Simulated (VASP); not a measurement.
Write the native input for VASP 6.6.1 that does the following.

* Task: single point
* Functional: LDA
* Potentials or basis: VASP PAW LDA potentials, release 64 (Sb)
* Cutoff: 400 eV
* k mesh: 12 × 12 × 1
* Occupations: gaussian, width 0.03 eV
* Spin: no spin polarisation
* Dipole correction: yes
* Further INCAR settings: ALGO = Normal; EDIFF = 1e-06; NBANDS = 12; NELMDL = -8

The structure of Sb lies in POSCAR:

```
Sb
1.0
    4.0800000000      0.0000000000      0.0000000000
   -2.0400000000      3.5333836474      0.0000000000
    0.0000000000      0.0000000000     15.6500000000
Sb
2
Direct
    0.3333330000      0.6666670000      0.4472843450
    0.6666670000      0.3333330000      0.5527156550
```

The input as run:

INCAR

```
SYSTEM = Sb
ALGO = Normal ; DIPOL = 0.5 0.5 0.500
EDIFF = 1E-6 ; ENCUT = 400
GGA_COMPAT = .FALSE. ; IDIPOL = 3
ISIF = 2 ; ISMEAR = 0
LASPH = .TRUE. ; LCHARG = .TRUE.
LDIPOL = .TRUE. ; LELF = .TRUE.
LREAL = .FALSE. ; LVACPOTAV = .TRUE.
LVHAR = .TRUE. ; LWAVE = .FALSE.
NBANDS = 12 ; NELM = 120
NELMDL = -8 ; PREC = Accurate
SIGMA = 0.03
```

KPOINTS

```
k-points
0
G
  12 12 1
  0 0 0
```

Potentials or basis: VASP PAW LDA potentials, release 64 (Sb).

Command:

```sh
$ cat potpaw_LDA.64/Sb/POTCAR > POTCAR
$ mpirun -np 1 vasp_std > vasp.out
```

Results of the run:

The largest force is 0.346 eV/Å and the band gap on the k mesh is 1.15 eV (least direct gap 1.52 eV).

Caveat: spin-orbit coupling is left out, which moves the levels of the heavy elements.

Wall time 48 s on 1 thread of Intel Xeon 8481C, with other jobs on the host, peak memory 0.22 GiB.
